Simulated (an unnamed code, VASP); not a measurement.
# PdPt2S6 in VASP and in the unnamed code

The input INCAR:

```
PREC = Accurate
ENCUT = 600
EDIFF = 1E-7
ISMEAR = 0
SIGMA = 0.02
LREAL = False
LASPH = True
NELM = 60
ALGO = Normal
ISIF = 3
LWAVE = False
LCHARG = False
GGA = PE
IBRION = 2
NSW = 100
EDIFFG = -0.01
```

KPOINTS

```
Automatic mesh
0
Gamma
  12 12 2
```

Contents of POSCAR:

```
PdPt2S6
1.0
    3.5712623790      0.0000000000      0.0000000000
   -1.7856311895      3.0928039438      0.0000000000
    0.0000000000      0.0000000000     18.9619119872
Pd Pt S
1 2 6
Direct
    0.0000000000      0.0000000000      0.0000000000
    0.0000000000      0.0000000000      0.3322918863
    0.0000000000      0.0000000000      0.6677081137
    0.3333333333      0.6666666667      0.0648732315
    0.3333333333      0.6666666667      0.3971817029
    0.3333333333      0.6666666667      0.7325914959
    0.6666666667      0.3333333333      0.2674085041
    0.6666666667      0.3333333333      0.6028182971
    0.6666666667      0.3333333333      0.9351267685
```

Input for the unnamed code:

```yaml
crystal:
  lattice:
    - [3.571262379, 0.0, 0.0]
    - [-1.7856311895, 3.0928039438, 0.0]
    - [0.0, 0.0, 18.9619119872]
  atoms:
    - { symbol: Pd, position: [0.0, 0.0, 0.0] }
    - { symbol: Pt, position: [0.0, 0.0, 0.3322918863] }
    - { symbol: Pt, position: [0.0, 0.0, 0.6677081137] }
    - { symbol: S, position: [0.3333333333, 0.6666666667, 0.0648732315] }
    - { symbol: S, position: [0.3333333333, 0.6666666667, 0.3971817029] }
    - { symbol: S, position: [0.3333333333, 0.6666666667, 0.7325914959] }
    - { symbol: S, position: [0.6666666667, 0.3333333333, 0.2674085041] }
    - { symbol: S, position: [0.6666666667, 0.3333333333, 0.6028182971] }
    - { symbol: S, position: [0.6666666667, 0.3333333333, 0.9351267685] }
basis:
  ecutwfc: 420
kpoints:
  mp_grid: { grid: [12, 12, 2] }
hamiltonian:
  xc: pbe
scf:
  occupations: { method: gaussian, width: 0.02 }
output:
  forces: true
  stress: true
  eigenvalues: true
relax:
  adjacent_minimum: "off"
  f_tol: 0.01
  max_steps: 80
  cell: { stress_tol: 0.05 }
```

Alike in both runs: task relaxation of cell and atoms; functional PBE; k mesh 12 × 12 × 2; occupations gaussian, width 0.02 eV; no spin polarisation.

```csv
,VASP,unnamed code
version,VASP 6.6.1,unnamed code
potentials or method,"VASP PAW PBE potentials, release 64 (Pd, Pt, S), cutoff 600 eV","scalar-relativistic, plane waves, PAW"
valence electrons in the cell,66,90
```

```csv
,VASP,unnamed code,unnamed code less VASP
"gap on the k mesh at the Fermi level, each at its own relaxed structure (eV)",1.06,1.06,-0.003
relaxed volume (Å³/atom),23.21,23.27,+0.057
relaxed length of the cell vector where the two differ most in proportion (Å),3.568,3.571,+0.0035
```

VASP's potentials hold 66 valence electrons a cell and the unnamed code's 90, so a difference there can come from the potentials and not from the codes.

Spin-orbit coupling is off throughout.

Time and hardware:

- unnamed code: 61 s of wall time on 1 thread of an Intel Xeon Platinum 8259CL (Skylake/Cascade Lake), started by `dft run input.yaml --threads 1 --pin off --max-ram 2560MiB --backend cpu --events-out ev --progress --plain --runs-dir out`.

Each run was timed once on a host shared with other jobs, which can slow it. The unnamed code's time covers its whole relaxation, of 2 steps. The unnamed code was a development build.
